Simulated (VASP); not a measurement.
# HfH3 (P6/mmm) in VASP: further runs

Runs on HfH3. Level: PBE. Tasks: single point, relaxation of cell and atoms.

All numbers are computed with VASP 6.6.1; they aren't measurements. Logs are shortened: lines on timing, memory, paths and dates and some standing lists are left out, and cuts for length are marked.

**1. The cell of the first run**

It takes space group P6/mmm (No. 191, hexagonal). The conventional cell has a = 5.343 Å, b = 5.343 Å, c = 2.750 Å, α = 90.00°, β = 90.00°, γ = 120.00°. Hf (site symmetry -6m2) has 12 H at 2.26 Å and 5 Hf at 2.75 to 3.08 Å within 3.1 Å. Within 2.3 Å of H (site symmetry m2m) lie 3 H at 1.76 to 1.82 Å and 4 Hf at 2.26 Å.

**2. Single point, PBE (atoms taken out)**

INCAR

```
PREC = Accurate ; ENCUT = 520
EDIFF = 1E-6 ; ISMEAR = 0
SIGMA = 0.1 ; LREAL = F
LASPH = T ; NELM = 100
ALGO = Normal ; ISIF = 2
LWAVE = F ; LCHARG = F
GGA = PE ; NBANDS = 23
```

KPOINTS

```
regular mesh
0
Gamma
  12 12 14
```

POSCAR

```
HfH3
1.0
    5.3426586800      0.0000000000      0.0000000000
   -2.6713293400      4.6268781407      0.0000000000
    0.0000000000      0.0000000000      2.7498168188
Hf H
2 6
Direct
    0.6666666667      0.3333333333      0.0000000000
    0.3333333333      0.6666666667      0.0000000000
    0.6700479754      0.6700479754      0.5000000000
    0.3299520246      0.0000000000      0.5000000000
    0.0000000000      0.3299520246      0.5000000000
    0.0000000000      0.6700479754      0.5000000000
    0.6700479754      0.0000000000      0.5000000000
    0.3299520246      0.3299520246      0.5000000000
```

Potentials or basis: VASP PAW PBE potentials, release 64 (Hf_pv, H).

Run with:

```bash
$ cat potpaw_PBE.64/Hf_pv/POTCAR potpaw_PBE.64/H/POTCAR > POTCAR
$ mpirun -np 1 vasp_std > vasp.out
```

OUTCAR:

```text
PREC = Accurate
   ENCUT = 520
   EDIFF = 1E-6
   ISMEAR = 0
   LREAL = F
   LASPH = T
   NELM = 100
   ISIF = 2
   GGA = PE

 ion  position               nearest neighbor table
   1  0.667  0.333  0.000-   5 2.26   5 2.26   7 2.26   7 2.26   4 2.26   4 2.26   6 2.26   6 2.26
                             8 2.26   8 2.26   3 2.26   3 2.26   2 3.08   2 3.08   2 3.08
   2  0.333  0.667  0.000-   6 2.26   6 2.26   4 2.26   4 2.26   7 2.26   7 2.26   5 2.26   5 2.26
                             3 2.26   3 2.26   8 2.26   8 2.26   1 3.08   1 3.08   1 3.08
   3  0.670  0.670  0.500-   2 2.26   2 2.26   1 2.26   1 2.26
   4  0.330  0.000  0.500-   2 2.26   2 2.26   1 2.26   1 2.26
   5  0.000  0.330  0.500-   1 2.26   1 2.26   2 2.26   2 2.26
   6  0.000  0.670  0.500-   2 2.26   2 2.26   1 2.26   1 2.26
   7  0.670  0.000  0.500-   1 2.26   1 2.26   2 2.26   2 2.26
   8  0.330  0.330  0.500-   1 2.26   1 2.26   2 2.26   2 2.26

  LATTYP: Found a hexagonal cell.
 ALAT       =     5.3426586800
 C/A-ratio  =     0.5146907155

  Lattice vectors:

 A1 = (   5.3426586800,   0.0000000000,   0.0000000000)
 A2 = (  -2.6713293400,   4.6268781407,   0.0000000000)
 A3 = (   0.0000000000,   0.0000000000,   2.7498168188)

Analysis of symmetry for initial positions (statically):
=====================================================================
 Subroutine PRICEL returns:
 Original cell was already a primitive cell.

 Routine SETGRP: Setting up the symmetry group for a
 hexagonal supercell.

 Subroutine GETGRP returns: Found 24 space group operations
 (whereof 24 operations were pure point group operations)
 out of a pool of 24 trial point group operations.

The static configuration has the point symmetry D_6h.

Analysis of symmetry for dynamics (positions and initial velocities):
=====================================================================
 Subroutine PRICEL returns:
 Original cell was already a primitive cell.

 Routine SETGRP: Setting up the symmetry group for a
 hexagonal supercell.

 Subroutine GETGRP returns: Found 24 space group operations
 (whereof 24 operations were pure point group operations)
 out of a pool of 24 trial point group operations.

The dynamic configuration has the point symmetry D_6h.

 Subroutine INISYM returns: Found 24 space group operations
 (whereof 24 operations are pure point group operations),
 and found     1 'primitive' translations

----------------------------------------------------------------------------------------

                                     Primitive cell

  volume of cell :      67.9750

  direct lattice vectors                    reciprocal lattice vectors
     5.342658680  0.000000000  0.000000000     0.187172728  0.108064225  0.000000000
    -2.671329340  4.626878141  0.000000000     0.000000000  0.216128450  0.000000000
     0.000000000  0.000000000  2.749816819     0.000000000  0.000000000  0.363660588

  length of vectors
     5.342658680  5.342658680  2.749816819     0.216128450  0.216128450  0.363660588

  position of ions in fractional coordinates (direct lattice)
     0.666666667  0.333333333  0.000000000
     0.333333333  0.666666667  0.000000000
     0.670047975  0.670047975  0.500000000
     0.329952025  0.000000000  0.500000000
     0.000000000  0.329952025  0.500000000
     0.000000000  0.670047975  0.500000000
     0.670047975  0.000000000  0.500000000
     0.329952025  0.329952025  0.500000000

  ion indices of the primitive-cell ions
   primitive index   ion index
                 1           1
                 2           2
                 3           3
                 4           4
                 5           5
                 6           6
                 7           7
                 8           8

----------------------------------------------------------------------------------------

 KPOINTS: regular mesh

Automatic generation of k-mesh.
 Grid dimensions read from file:
 generate k-points for:   12   12   14

 Generating k-lattice:

  Cartesian coordinates                     Fractional coordinates (reciprocal lattice)
     0.015597727  0.009005352  0.000000000     0.083333333  0.000000000  0.000000000
     0.000000000  0.018010704  0.000000000     0.000000000  0.083333333  0.000000000
     0.000000000  0.000000000  0.025975756     0.000000000  0.000000000  0.071428571

  Length of vectors
     0.018010704  0.018010704  0.025975756

  Shift w.r.t. Gamma in fractional coordinates (k-lattice)
     0.000000000  0.000000000  0.000000000

 Subroutine IBZKPT returns following result:
 ===========================================

 Found    152 irreducible k-points:

 Following reciprocal coordinates:
            Coordinates               Weight
  0.000000  0.000000  0.000000      1.000000
  0.083333  0.000000  0.000000      6.000000
  0.166667  0.000000  0.000000      6.000000
  0.250000  0.000000  0.000000      6.000000
  0.333333  0.000000  0.000000      6.000000
  0.416667  0.000000  0.000000      6.000000
[... 16 lines left out ...]
  0.250000  0.000000  0.071429     12.000000
  0.333333  0.000000  0.071429     12.000000
 [... further k-points ...]
   k-points           NKPTS =    152   k-points in BZ     NKDIM =    152   number of bands    NBANDS=     23
   number of dos      NEDOS =    301   number of ions     NIONS =      8
   total plane-waves  NPLWV =  32000
   dimension x,y,z NGX =    40 NGY =   40 NGZ =   20
   dimension x,y,z NGXF=    80 NGYF=   80 NGZF=   40
   ions per type =               2   6
   NGX,Y,Z   is equivalent  to a cutoff of  12.45, 12.45, 12.09 a.u.
   NGXF,Y,Z  is equivalent  to a cutoff of  24.89, 24.89, 24.18 a.u.
 SYSTEM =  unknown system
   PREC   = accura    normal or accurate (medium, high low for compatibility)
   ISTART =      0    job   : 0-new  1-cont  2-samecut
   ICHARG =      2    charge: 1-file 2-atom 10-const
   ISPIN  =      1    spin polarized calculation?
   LNONCOLLINEAR =      F non collinear calculations
   LSORBIT =      F    spin-orbit coupling
   LASPH  =      T    aspherical Exc in radial PAW
   ENCUT  =  520.0 eV  38.22 Ry    6.18 a.u.   9.93  9.93  5.11*2*pi/ulx,y,z
   NELM   =    100;   NELMIN=  2; NELMDL= -5     # of ELM steps
   EDIFF  = 0.1E-05   stopping-criterion for ELM
   LREAL  =      F    real-space projection
[... 7 lines left out ...]
   TEBEG  =    0.0;   TEEND  =   0.0 temperature during run
   PSTRESS=    0.0 pullay stress
   NELECT =      26.0000    total number of electrons
   NUPDOWN=      -1.0000    fix difference up-down
   EMIN   =  10.00;   EMAX   =-10.00  energy-range for DOS
   EFERMI =   0.00;   METHOD = LEGACY
   ISMEAR =     0;   SIGMA  =   0.10  broadening in eV -4-tet -1-fermi 0-gaus
   EFERMI_NEDOS =   21; number of points for ismear=-14 and -15
   IALGO  =     38    algorithm
   IMIX   =      4    mixing-type and parameters
     AMIX     =   0.40;   BMIX     =  1.00
     AMIX_MAG =   1.60;   BMIX_MAG =  1.00
  volume/ion in A,a.u.               =       8.50        57.34
  Fermi-wavevector in a.u.,A,eV,Ry     =   1.188364  2.245683 19.214274  1.412209
  Thomas-Fermi vector in A             =   2.324495
   LORBIT       =      0    0 simple, 1 ext, 2 COOP (PROOUT), +10 PAW based schemes
   GGA     = PE    functional components
   LHFCALC =     F    Hartree Fock is set to
   AEXX    =    0.0000 exact exchange contribution
   IVDW    =     0    specifies the selected vdW correction
   LEPSILON=     F    determine dielectric tensor
   LRPA    =     F    only Hartree local field effects (RPA)
 non-spin polarized calculation
 Gauss-broadening in eV      SIGMA  =   0.10
  energy-cutoff  :      520.00
  volume of cell :       67.98
 maximum number of plane-waves:      1858
 NGX is ok and might be reduce to    40
   NGX = 19   NGY = 19   NGZ = 11

 number of electron      25.9999998 magnetization

 Free energy of the ion-electron system (eV)
  ---------------------------------------------------
  ext. energy  EPLUGINS =         0.00000000
  ---------------------------------------------------
  free energy    TOTEN  =       -38.59741705 eV

  energy without entropy =      -38.58550065  energy(sigma->0) =      -38.59145885

 E-fermi :   3.6458     XC(G=0): -10.4080

 val. band max:        3.6391392173   @ k =   0.2500   0.2500   0.2143
 cond. band min:       3.6543628659   @ k =   0.4167   0.0833   0.2857
 fundamental gap:      0.0152236486
 Fermi energy:         3.6457987577

 k-point     1 :       0.0000    0.0000    0.0000
  band No.  band energies     occupation
      1     -27.5975      2.00000
      2     -27.5975      2.00000
      3     -27.1953      2.00000
      4     -27.1953      2.00000
      5     -26.5034      2.00000
      6     -26.4345      2.00000
[... 15 lines left out ...]
     22       9.4336      0.00000
     23       9.7983      0.00000

 k-point     2 :       0.0833    0.0000    0.0000
  band No.  band energies     occupation
      1     -27.6000      2.00000
      2     -27.5927      2.00000
      3     -27.2006      2.00000
      4     -27.1926      2.00000
      5     -26.5024      2.00000
      6     -26.4356      2.00000
[... 15 lines left out ...]
     22       9.4557      0.00000
     23       9.8010      0.00000

 k-point     3 :       0.1667    0.0000    0.0000
  band No.  band energies     occupation
      1     -27.6069      2.00000
      2     -27.5789      2.00000
      3     -27.2157      2.00000
      4     -27.1853      2.00000
      5     -26.4994      2.00000
      6     -26.4386      2.00000
[... 15 lines left out ...]
     22       9.4770      0.00000
     23       9.8683      0.00000
[... 495 lines left out ...]
 k-point    23 :       0.2500    0.0000    0.0714
  band No.  band energies     occupation
      1     -27.6049      2.00000
      2     -27.5473      2.00000
      3     -27.2295      2.00000
      4     -27.1673      2.00000
      5     -26.5786      2.00000
      6     -26.5230      2.00000
[... 15 lines left out ...]
     22       9.6731      0.00000
     23      10.4552      0.00000

 k-point    24 :       0.3333    0.0000    0.0714
  band No.  band energies     occupation
      1     -27.6134      2.00000
      2     -27.5231      2.00000
      3     -27.2555      2.00000
      4     -27.1582      2.00000
      5     -26.5723      2.00000
      6     -26.5293      2.00000
[... 15 lines left out ...]
     22       9.6747      0.00000
     23      10.5677      0.00000

 [... further k-points ...]
[... 5 lines left out ...]
  --------------------------------------------------------------------------------------
  -------------------------------------------------------------------------------------
  Total       -0.2569657     -0.2569657     -0.4778996      0.0000000     -0.0000000      0.0000000
  in kB       -6.0567049     -6.0567049    -11.2641391      0.0000000     -0.0000000      0.0000000
  external PRESSURE =      -7.7925163 kB  Pullay stress =       0.0000000 kB

 VOLUME and BASIS-vectors are now :
 -----------------------------------------------------------------------------
  energy-cutoff  :      520.00
  volume of cell :       67.98
      direct lattice vectors                 reciprocal lattice vectors
     5.342658680  0.000000000  0.000000000     0.187172728  0.108064225  0.000000000
    -2.671329340  4.626878141  0.000000000     0.000000000  0.216128450  0.000000000
     0.000000000  0.000000000  2.749816819     0.000000000  0.000000000  0.363660588

 POSITION                                       TOTAL-FORCE (eV/Angst)
 -----------------------------------------------------------------------------------
      2.67133      1.54229      0.00000        -0.000000      0.000000     -0.000000
     -0.00000      3.08459      0.00000         0.000000     -0.000000     -0.000000
      1.78992      3.10023      1.37491        -0.005497     -0.009521      0.000000
      1.76282      0.00000      1.37491         0.010994     -0.000000      0.000000
     -0.88141      1.52665      1.37491        -0.005497      0.009521     -0.000000
     -1.78992      3.10023      1.37491         0.005497     -0.009521      0.000000
      3.57984      0.00000      1.37491        -0.010994      0.000000     -0.000000
      0.88141      1.52665      1.37491         0.005497      0.009521     -0.000000
 -----------------------------------------------------------------------------------
    total drift:                                0.000000     -0.000000      0.000000

  FREE ENERGIE OF THE ION-ELECTRON SYSTEM (eV)
  ---------------------------------------------------
  free  energy   TOTEN  =       -38.5974170522 eV

  energy  without entropy=      -38.5855006509  energy(sigma->0) =      -38.59145885
```

Wall time 1.7 min (1 thread of Intel Xeon Platinum 8559C (Emerald Rapids), shared host); peak memory 0.32 GiB.

Results:

- Free energy: -38.5974 eV
- Pressure: -0.8 GPa
- Largest force: 0.011 eV/Å
- Band gap on the k mesh: zero (bands 13 and 14 overlap by 2.75 eV)

Forces on the atoms (eV/Å):
```
Hf   0.000  0.000  0.000
Hf   0.000  0.000  0.000
H   -0.005 -0.010  0.000
H    0.011  0.000  0.000
H   -0.005  0.010  0.000
H    0.005 -0.010  0.000
H   -0.011  0.000  0.000
H    0.005  0.010  0.000
```

Stress tensor (GPa, compression positive):
```
-0.61  0.00  0.00
 0.00 -0.61  0.00
 0.00  0.00 -1.13
```

Levels at points of the mesh, in eV from the Fermi level:
```
           k point  band 9  band 10  band 11  band 12  band 13  band 14  band 15  band 16  band 17  band 18
(0.00, 0.00, 0.00)   -5.48    -5.07    -5.07    -2.79    -2.04     2.15     2.15     2.81     3.57     3.86
(0.50, 0.00, 0.00)   -5.80    -5.78    -3.76    -1.65    -1.61    -1.60     2.92     3.65     4.03     5.02
(0.00, 0.00, 0.50)   -6.35    -4.34    -4.34    -2.80     1.11     1.11     1.24     1.24     4.06     4.06
(0.50, 0.00, 0.50)   -6.56    -1.69    -1.41    -1.37    -0.53     0.31     0.44     0.92     1.32     3.44
```

Caveat: the cell differs from its parent crystal (atoms taken out); spin-orbit coupling is left out, which moves the levels of the heavy elements.

**3. Relaxation of cell and atoms, PBE (atoms taken out)**

INCAR

```
PREC = Accurate
ENCUT = 600
EDIFF = 1E-6
ISMEAR = 0
SIGMA = 0.1
LREAL = False
LASPH = True
NELM = 100
ALGO = Normal
ISIF = 3
LWAVE = False
LCHARG = False
GGA = PE
IBRION = 2
NSW = 100
EDIFFG = -0.01
```

KPOINTS

```
Automatic mesh
0
Gamma
  12 12 14
```

POSCAR

```
HfH3
1.0
    5.3663371471      0.0000000000      0.0000000000
   -2.6831685735      4.6473842946      0.0000000000
    0.0000000000      0.0000000000      2.7532825768
Hf H
2 6
Direct
    0.6666666667      0.3333333333      0.0000000000
    0.3333333333      0.6666666667      0.0000000000
    0.6686574340      0.6686574340      0.5000000000
    0.3313425660      0.0000000000      0.5000000000
    0.0000000000      0.3313425660      0.5000000000
    0.0000000000      0.6686574340      0.5000000000
    0.6686574340      0.0000000000      0.5000000000
    0.3313425660      0.3313425660      0.5000000000
```

Potentials or basis: VASP PAW PBE potentials, release 64 (Hf_pv, H).

Run with:

```bash
$ cat potpaw_PBE.64/Hf_pv/POTCAR potpaw_PBE.64/H/POTCAR > POTCAR
$ mpirun -np 1 vasp_std > vasp.out
```

Wall time 11 min (1 thread of Intel Xeon Platinum 8559C (Emerald Rapids), shared host); peak memory 0.38 GiB.

Results (log left out):

```yaml
Free_energy: -38.6004 eV
Relaxed_volume: 8.45 Å³/atom
Relaxed_cell: a = 5.334 Å, b = 5.334 Å, c = 2.743 Å, α = 90.00°, β = 90.00°, γ = 120.00°
Space_group_after_relaxing_to_0.1_Å: P6/mmm (No. 191)
Energy_gained_by_relaxing: 0.6 meV/atom
Ionic_steps: 11
Pressure_after_relaxing: 0.0 GPa
Largest_force_after_relaxing: 0.006 eV/Å
Band_gap_on_the_k_mesh: zero (bands 13 and 14 overlap by 2.77 eV)
```

Forces in eV/Å, atoms in the order of the input:
```
Hf   0.000  0.000  0.000
Hf   0.000  0.000  0.000
H    0.003  0.005  0.000
H   -0.006  0.000  0.000
H    0.003 -0.005  0.000
H   -0.003  0.005  0.000
H    0.006  0.000  0.000
H   -0.003 -0.005  0.000
```

Stress tensor (GPa, compression positive):
```
 0.06  0.00  0.00
 0.00  0.06  0.00
 0.00  0.00 -0.09
```

The path:
| step | energy change (eV) | largest force (eV/Å) | pressure (GPa) | volume (Å³) |
| --- | --- | --- | --- | --- |
| 1 | 0.0000 | 0.0054 | -1.44 | 68.67 |
| 2 | -0.0041 | 0.0242 | -0.25 | 67.90 |
| 3 | -0.0042 | 0.0279 | -0.04 | 67.76 |
| 4 | -0.0042 | 0.0284 | 0.00 | 67.74 |
| 5 | -0.0046 | 0.0235 | -0.01 | 67.68 |
| 6 | -0.0048 | 0.0098 | 0.05 | 67.51 |
| 7 | -0.0049 | 0.0136 | 0.08 | 67.56 |
| 8 | -0.0049 | 0.0154 | 0.06 | 67.58 |
| 9 | -0.0049 | 0.0147 | 0.05 | 67.57 |
| 10 | -0.0049 | 0.0141 | 0.05 | 67.56 |
| 11 | -0.0050 | 0.0061 | 0.01 | 67.58 |

Final structure:
```
Hf H
1.0
     5.33354    0.00000    0.00000
    -2.66677    4.61898    0.00000
     0.00000    0.00000    2.74329
Hf H
2 6
Cartesian
  2.6668 1.5397 2.7433
  0.0000 3.0793 2.7433
  1.7862 3.0937 1.3716
  -0.9055 4.6190 1.3716
  -0.8806 1.5253 1.3716
  -1.7862 3.0937 1.3716
  3.5723 0.0000 1.3716
  0.8806 1.5253 1.3716
```

Levels at points of the mesh, in eV from the Fermi level:
| k point | band 11 | band 12 | band 13 | band 14 | band 15 | band 16 |
| --- | --- | --- | --- | --- | --- | --- |
| (0.00, 0.00, 0.00) | -5.10 | -2.80 | -2.06 | 2.16 | 2.16 | 2.82 |
| (0.50, 0.00, 0.00) | -3.79 | -1.67 | -1.62 | -1.62 | 2.93 | 3.67 |
| (0.00, 0.00, 0.50) | -4.37 | -2.81 | 1.11 | 1.11 | 1.25 | 1.25 |
| (0.50, 0.00, 0.50) | -1.43 | -1.37 | -0.53 | 0.30 | 0.43 | 0.93 |

Caveat: the cell differs from its parent crystal (atoms taken out); spin-orbit coupling is left out, which moves the levels of the heavy elements.
